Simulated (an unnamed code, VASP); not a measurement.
## Cu in VASP and in the unnamed code

```
Cu
1.0
     0.00000    1.80750    1.80750
     1.80750    0.00000    1.80750
     1.80750    1.80750    0.00000
Cu
1
Direct
  0.00000 0.00000 0.00000
```

Alike in both runs: task relaxation of cell and atoms; functional revPBE; k mesh 13 × 13 × 13; occupations fermi-dirac, width 0.05 eV; no spin polarisation.

|  | VASP | unnamed code |
| --- | --- | --- |
| version | VASP 6.6.1 | unnamed code |
| potentials or method | VASP PAW PBE potentials, release 64 (Cu), cutoff 600 eV | all-electron LAPW, scalar-relativistic |

The unnamed code gave:

* relaxed volume (Å³/atom): 12.25
* relaxed length of the cell vector where the two differ most in proportion (Å): 2.588

**Question.** Estimate VASP's values.

**Answer.** Relaxed volume (Å³/atom): 12.31; relaxed length of the cell vector where the two differ most in proportion (Å): 2.592.

VASP's potentials were made for PBE, not for revPBE. The unnamed code ran all-electron here, and VASP with PAW potentials.

Time and hardware:

|  | VASP | unnamed code |
| --- | --- | --- |
| wall time | not given | 18 s |
| run on | 1 core | 1 thread |
| processor | Intel Xeon 8259CL | Arm Neoverse V2 |
| launch command | `mpirun -np 1 vasp_std > vasp.out` | `dft run input.yaml --threads 1 --pin off --max-ram 3072MiB --backend cpu --events-out ev --progress --plain --runs-dir out` |

Each run was timed once on a host shared with other jobs, which can slow it. The unnamed code's time covers its whole relaxation, of 5 steps. The unnamed code was a development build.
